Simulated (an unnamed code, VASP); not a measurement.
**Two plane-wave programs on AlAs**

The input POSCAR:

```
AlAs
1.0
    0.0000000000      2.8304000000      2.8304000000
    2.8304000000      0.0000000000      2.8304000000
    2.8304000000      2.8304000000      0.0000000000
As Al
1 1
Direct
    0.7500000000      0.7500000000      0.7500000000
    0.0000000000      0.0000000000      0.0000000000
```

File INCAR.step1:

```
SYSTEM = AlAs
ALGO = Normal
EDIFF = 1E-5
ENCUT = 550
GGA = PE
GGA_COMPAT = .False.
ISMEAR = 0
ISPIN = 2
LASPH = .True.
LCHARG = .False.
LREAL = .False.
LWAVE = .True.
MAGMOM = 0.5 0
NBANDS = 15
NELM = 200
PREC = Accurate
SIGMA = 0.1
```

File INCAR.step2:

```
SYSTEM = AlAs
ALGO = Normal
EDIFF = 1E-6
ENCUT = 550
GGA_COMPAT = .False.
ISIF = 2
ISMEAR = 0
ISPIN = 2
ISTART = 1
LASPH = .True.
LCHARG = .True.
LELF = .True.
LMIXTAU = .True.
LORBIT = 11
LREAL = .False.
LVHAR = .True.
LWAVE = .False.
MAGMOM = 0.5 0
METAGGA = R2SCAN
NBANDS = 15
NELM = 200
PREC = Accurate
SIGMA = 0.1
```

The input KPOINTS:

```
k-points
0
Gamma
  8 8 8
  0 0 0
```

input.yaml

```yaml
crystal:
  lattice:
    - [0.0, 2.8304, 2.8304]
    - [2.8304, 0.0, 2.8304]
    - [2.8304, 2.8304, 0.0]
  atoms:
    - { symbol: As, position: [0.75, 0.75, 0.75], spin: 0.5 }
    - { symbol: Al, position: [0.0, 0.0, 0.0] }
hamiltonian:
  xc: r2scan
  pseudopotentials: { kind: nc, accuracy: standard, xc_functional: lda }
magnetization:
  spin_polarized: true
kpoints:
  mp_grid: { grid: [8, 8, 8] }
scf:
  occupations: { method: gaussian, width: 0.1 }
output:
  forces: true
  stress: true
  eigenvalues: true
  write_density: true
  write_potential: true
  elf: true
  volumetric_format: npy
```

Alike in both runs: functional r2SCAN; k mesh 8 × 8 × 8; occupations gaussian, width 0.1 eV; collinear spin.

|  | VASP | unnamed code |
| --- | --- | --- |
| version | VASP 6.6.1 | unnamed code |
| potentials or method | VASP PAW PBE potentials, release 64 (As, Al) | PseudoDojo standard (LDA files) |
| plane-wave cutoff (eV) | 550 | 1088 |
| valence electrons in the cell | 8 | 18 |
| task | single point | electron localisation function |

|  | VASP | unnamed code | unnamed code less VASP |
| --- | --- | --- | --- |
| gap on the k mesh at the Fermi level (eV) | 1.79 | 1.78 | -0.009 |
| least direct gap on the mesh (eV) | 2.71 | 2.29 | -0.417 |
| pressure (GPa) | 0.7 | -0.3 | -0.92 |
| net moment per atom (μB) | 0.00 | 0.00 | 0.000 |

VASP's potentials were made for PBE, not for r2SCAN. One of these differences is far larger than is usual between the two programs; its cause wasn't traced. With one functional, cell and mesh, what is left measures potentials, basis and numerics. VASP's potentials hold 8 valence electrons a cell and the unnamed code's 18, so a difference there can come from the potentials and not from the codes.

Noted on the unnamed code's run: the meta-GGA runs on potentials made for a GGA.

Time and hardware:

- unnamed code: 36 s of wall time on 2 threads of an Arm Neoverse V1, started by `dft run input.yaml --threads 2 --pin off --max-ram 5120MiB --backend cpu --events-out ev --progress --plain --runs-dir out`.

Each time is that of a single run on a shared host, so it is rough. A run may also have computed things that aren't shown. The unnamed code was a development build. These times show the scale of the cost.
